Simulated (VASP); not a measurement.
# Ga (Pm-3m) in VASP: a series of runs, part 3 of 3

VASP 6.6.1. Earlier steps stand in the parts before.

## 4. Electric field gradients, PBE (19.67 Å³/atom)

This run uses another cell than the first one, of 19.67 Å³/atom.

Contents of INCAR:

```
ALGO = Normal ; EDIFF = 1E-8
ENCUT = 400 ; GGA = PE
GGA_COMPAT = F ; ISIF = 2
ISMEAR = -1 ; LASPH = T
LCHARG = F ; LEFG = T
LREAL = F ; LWAVE = F
NBANDS = 12 ; NELM = 120
PREC = Accurate ; SIGMA = 0.08
```

Contents of KPOINTS:

```
k-points
0
Gamma
  16 16 16
```

Contents of POSCAR:

```
Ga
1.0
    2.6993107053      0.0000000000      0.0000000000
    0.0000000000      2.6993107053      0.0000000000
    0.0000000000      0.0000000000      2.6993107053
Ga
1
Direct
    0.0000000000      0.0000000000      0.0000000000
```

Potentials or basis: VASP PAW PBE potentials, release 64 (Ga_d).

On the command line:

```console
$ cat potpaw_PBE.64/Ga_d/POTCAR > POTCAR
$ mpirun -np 1 vasp_std > vasp.out
```

OUTCAR:

```text
EDIFF = 1E-8
   ENCUT = 400
   GGA = PE
   ISIF = 2
   ISMEAR = -1
   LASPH = T
   LREAL = F
   NELM = 120
   PREC = Accurate

 ion  position               nearest neighbor table
   1  0.000  0.000  0.000-

  LATTYP: Found a simple cubic cell.
 ALAT       =     2.6993107053

  Lattice vectors:

 A1 = (   2.6993107053,   0.0000000000,   0.0000000000)
 A2 = (   0.0000000000,   2.6993107053,   0.0000000000)
 A3 = (   0.0000000000,   0.0000000000,   2.6993107053)

Analysis of symmetry for initial positions (statically):
=====================================================================
 Subroutine PRICEL returns:
 Original cell was already a primitive cell.

 Routine SETGRP: Setting up the symmetry group for a
 simple cubic supercell.

 Subroutine GETGRP returns: Found 48 space group operations
 (whereof 48 operations were pure point group operations)
 out of a pool of 48 trial point group operations.

The static configuration has the point symmetry O_h .

Analysis of symmetry for dynamics (positions and initial velocities):
=====================================================================
 Subroutine PRICEL returns:
 Original cell was already a primitive cell.

 Routine SETGRP: Setting up the symmetry group for a
 simple cubic supercell.

 Subroutine GETGRP returns: Found 48 space group operations
 (whereof 48 operations were pure point group operations)
 out of a pool of 48 trial point group operations.

The dynamic configuration has the point symmetry O_h .

 Subroutine INISYM returns: Found 48 space group operations
 (whereof 48 operations are pure point group operations),
 and found     1 'primitive' translations

----------------------------------------------------------------------------------------

                                     Primitive cell

  volume of cell :      19.6679

  direct lattice vectors                    reciprocal lattice vectors
     2.699310705  0.000000000  0.000000000     0.370464948  0.000000000  0.000000000
     0.000000000  2.699310705  0.000000000     0.000000000  0.370464948  0.000000000
     0.000000000  0.000000000  2.699310705     0.000000000  0.000000000  0.370464948

  length of vectors
     2.699310705  2.699310705  2.699310705     0.370464948  0.370464948  0.370464948

  position of ions in fractional coordinates (direct lattice)
     0.000000000  0.000000000  0.000000000

  ion indices of the primitive-cell ions
   primitive index   ion index
                 1           1

----------------------------------------------------------------------------------------

 KPOINTS: k-points

Automatic generation of k-mesh.
 Grid dimensions read from file:
 generate k-points for:   16   16   16

 Generating k-lattice:

  Cartesian coordinates                     Fractional coordinates (reciprocal lattice)
     0.023154059  0.000000000  0.000000000     0.062500000  0.000000000  0.000000000
     0.000000000  0.023154059  0.000000000     0.000000000  0.062500000  0.000000000
     0.000000000  0.000000000  0.023154059     0.000000000  0.000000000  0.062500000

  Length of vectors
     0.023154059  0.023154059  0.023154059
[... 64 lines left out ...]
   PSTRESS=    0.0 pullay stress
   NELECT =      13.0000    total number of electrons
   NUPDOWN=      -1.0000    fix difference up-down
   EMIN   =  10.00;   EMAX   =-10.00  energy-range for DOS
   EFERMI =   0.00;   METHOD = LEGACY
   ISMEAR =    -1;   SIGMA  =   0.08  broadening in eV -4-tet -1-fermi 0-gaus
   EFERMI_NEDOS =   21; number of points for ismear=-14 and -15
   IALGO  =     38    algorithm
   IMIX   =      4    mixing-type and parameters
     AMIX     =   0.40;   BMIX     =  1.00
     AMIX_MAG =   1.60;   BMIX_MAG =  1.00
  volume/ion in A,a.u.               =      19.67       132.73
  Fermi-wavevector in a.u.,A,eV,Ry     =   1.426055  2.694854 27.669271  2.033634
  Thomas-Fermi vector in A             =   2.546373
   LORBIT       =      0    0 simple, 1 ext, 2 COOP (PROOUT), +10 PAW based schemes
   GGA     = PE    functional components
   LHFCALC =     F    Hartree Fock is set to
   AEXX    =    0.0000 exact exchange contribution
   IVDW    =     0    specifies the selected vdW correction
   LEPSILON=     F    determine dielectric tensor
   LRPA    =     F    only Hartree local field effects (RPA)
 non-spin polarized calculation
  energy-cutoff  :      400.00
  volume of cell :       19.67
 maximum number of plane-waves:       370
 NGX is ok and might be reduce to    18
   NGX =  9   NGY =  9   NGZ =  9

 number of electron      12.9999956 magnetization

 Free energy of the ion-electron system (eV)
  ---------------------------------------------------
  ext. energy  EPLUGINS =         0.00000000
  ---------------------------------------------------
  free energy    TOTEN  =        -2.82634858 eV

  energy without entropy =       -2.81703522  energy(sigma->0) =       -2.82169190

 E-fermi :   4.9272     XC(G=0): -10.7300

 val. band max:        4.8478408316   @ k =   0.3750   0.2500   0.1875
 cond. band min:       4.9379710069   @ k =   0.3125   0.1250   0.0000
 fundamental gap:      0.0901301752
 Fermi energy:         4.9272491492

 k-point     1 :       0.0000    0.0000    0.0000
  band No.  band energies     occupation
      1     -10.2189      2.00000
      2     -10.2189      2.00000
      3      -9.6818      2.00000
      4      -9.6818      2.00000
      5      -9.6818      2.00000
      6      -5.7710      2.00000
      7      14.0033      0.00000
      8      14.0033      0.00000
      9      14.0033      0.00000
     10      16.9269      0.00000
     11      16.9269      0.00000
     12      19.4895      0.00000
[... 331 lines left out ...]
 k-point    24 :       0.5000    0.1250    0.0000
  band No.  band energies     occupation
      1     -10.1398      2.00000
      2      -9.8692      2.00000
      3      -9.8489      2.00000
      4      -9.8258      2.00000
      5      -9.6895      2.00000
      6      -1.0157      2.00000
      7       1.0653      2.00000
      8      14.4099      0.00000
      9      17.7121      0.00000
     10      17.8566      0.00000
     11      22.2813      0.00000
     12      22.4247      0.00000

 [... further k-points ...]
[... 5 lines left out ...]
  --------------------------------------------------------------------------------------
  -------------------------------------------------------------------------------------
  Total        0.0862313      0.0862313      0.0862313     -0.0000000     -0.0000000      0.0000000
  in kB        7.0245276      7.0245276      7.0245276     -0.0000000     -0.0000000      0.0000000
  external PRESSURE =       7.0245276 kB  Pullay stress =       0.0000000 kB

 VOLUME and BASIS-vectors are now :
 -----------------------------------------------------------------------------
  energy-cutoff  :      400.00
  volume of cell :       19.67
      direct lattice vectors                 reciprocal lattice vectors
     2.699310705  0.000000000  0.000000000     0.370464948  0.000000000  0.000000000
     0.000000000  2.699310705  0.000000000     0.000000000  0.370464948  0.000000000
     0.000000000  0.000000000  2.699310705     0.000000000  0.000000000  0.370464948

 POSITION                                       TOTAL-FORCE (eV/Angst)
 -----------------------------------------------------------------------------------
      0.00000      0.00000      0.00000         0.000000      0.000000      0.000000
 -----------------------------------------------------------------------------------
    total drift:                               -0.000000      0.000000      0.000000

  FREE ENERGIE OF THE ION-ELECTRON SYSTEM (eV)
  ---------------------------------------------------
  free  energy   TOTEN  =        -2.8263485819 eV

  energy  without entropy=       -2.8170352177  energy(sigma->0) =       -2.82169190

 Electric field gradients (V/A^2)
---------------------------------------------------------------------
 ion       V_xx      V_yy      V_zz      V_xy      V_xz      V_yz
---------------------------------------------------------------------
   1       0.000     0.000    -0.000    -0.000    -0.000    -0.000
---------------------------------------------------------------------

 Electric field gradients after diagonalization (V/A^2)
 (convention: |V_zz| > |V_xx| > |V_yy|)
----------------------------------------------------------------------
 ion       V_xx      V_yy      V_zz     asymmetry (V_yy - V_xx)/ V_zz
----------------------------------------------------------------------
   1       0.000     0.000    -0.000       0.227
----------------------------------------------------------------------

           NMR quadrupolar parameters

 Cq : quadrupolar parameter    Cq=e*Q*V_zz/h
 eta: asymmetry parameters     (V_yy - V_xx)/ V_zz
 Q  : nuclear electric quadrupole moment in mb (millibarn)
----------------------------------------------------------------------
 ion       Cq(MHz)       eta       Q (mb)
----------------------------------------------------------------------
   1      -0.000       0.227       1.000
----------------------------------------------------------------------
```

It took 17 s on 1 thread of Intel Xeon 8481C, shared host; peak memory 0.13 GiB.

What came out:

* Free energy: -2.8263 eV
* Pressure: 0.7 GPa
* Band gap on the k mesh: zero (an odd number of electrons rules out a gap without spin polarisation)
* Largest electric field gradient by atom: under 0.05 V/Å² on every atom

## 5. Electric field gradients, PBE (19.27 Å³/atom)

This run uses another cell than the first one, of 19.27 Å³/atom.

Contents of INCAR:

```
PREC = Accurate
ENCUT = 400
EDIFF = 1E-8
ISMEAR = -1
SIGMA = 0.08
LREAL = False
LASPH = True
NELM = 120
ALGO = Normal
ISIF = 2
LWAVE = False
LCHARG = False
GGA = PE
LEFG = True
NBANDS = 12
GGA_COMPAT = False
```

Contents of KPOINTS:

```
Automatic mesh
0
Gamma
  16 16 16
```

Contents of POSCAR:

```
Ga
1.0
    2.6808216956      0.0000000000      0.0000000000
    0.0000000000      2.6808216956      0.0000000000
    0.0000000000      0.0000000000      2.6808216956
Ga
1
Direct
    0.0000000000      0.0000000000      0.0000000000
```

Potentials or basis: VASP PAW PBE potentials, release 64 (Ga_d).

On the command line:

```console
$ cat potpaw_PBE.64/Ga_d/POTCAR > POTCAR
$ mpirun -np 1 vasp_std > vasp.out
```

OUTCAR:

```text
PREC = Accurate
   ENCUT = 400
   EDIFF = 1E-8
   ISMEAR = -1
   LREAL = False
   LASPH = True
   NELM = 120
   ISIF = 2
   GGA = PE

 ion  position               nearest neighbor table
   1  0.000  0.000  0.000-

  LATTYP: Found a simple cubic cell.
 ALAT       =     2.6808216956

  Lattice vectors:

 A1 = (   2.6808216956,   0.0000000000,   0.0000000000)
 A2 = (   0.0000000000,   2.6808216956,   0.0000000000)
[... 565 lines left out ...]
 -----------------------------------------------------------------------------------
    total drift:                                0.000000      0.000000     -0.000000

  FREE ENERGIE OF THE ION-ELECTRON SYSTEM (eV)
  ---------------------------------------------------
  free  energy   TOTEN  =        -2.8220702412 eV

  energy  without entropy=       -2.8130327960  energy(sigma->0) =       -2.81755152

 Electric field gradients (V/A^2)
---------------------------------------------------------------------
 ion       V_xx      V_yy      V_zz      V_xy      V_xz      V_yz
---------------------------------------------------------------------
   1       0.000     0.000     0.000    -0.000     0.000    -0.000
---------------------------------------------------------------------

 Electric field gradients after diagonalization (V/A^2)
 (convention: |V_zz| > |V_xx| > |V_yy|)
----------------------------------------------------------------------
 ion       V_xx      V_yy      V_zz     asymmetry (V_yy - V_xx)/ V_zz
----------------------------------------------------------------------
   1       0.000     0.000     0.000      -0.581
----------------------------------------------------------------------

           NMR quadrupolar parameters

 Cq : quadrupolar parameter    Cq=e*Q*V_zz/h
 eta: asymmetry parameters     (V_yy - V_xx)/ V_zz
 Q  : nuclear electric quadrupole moment in mb (millibarn)
----------------------------------------------------------------------
 ion       Cq(MHz)       eta       Q (mb)
----------------------------------------------------------------------
   1       0.000      -0.581       1.000
----------------------------------------------------------------------
```

Wall time 22 s (1 thread of AMD EPYC (Zen 3), shared host); peak memory 0.1 GiB.

Results:

```yaml
Free_energy: -2.8221 eV
Pressure: 1.8 GPa
Band_gap_on_the_k_mesh: zero (an odd number of electrons rules out a gap without spin polarisation)
Largest_electric_field_gradient_by_atom: under 0.05 V/Å² on every atom
```

## 6. Summary

```tsv
cell	gap on the mesh (eV)	pressure (GPa)
a = 2.718 Å, 1 atom	none	-0.3
a = 2.753 Å, 1 atom	none	-1.9
a = 2.699 Å, 1 atom	none	0.7
a = 2.681 Å, 1 atom	none	1.8
```

Alike in all rows: task electric field gradients; level PBE; potentials or basis VASP PAW PBE potentials, release 64 (Ga_d); no spin polarisation; k mesh 16 × 16 × 16; cutoff (eV) 400; smearing fermi-dirac 0.08 eV.

Absolute energies hang on the potentials; compare differences alone.

The gap in the log of VASP goes by the Fermi energy; the results here count the filled bands.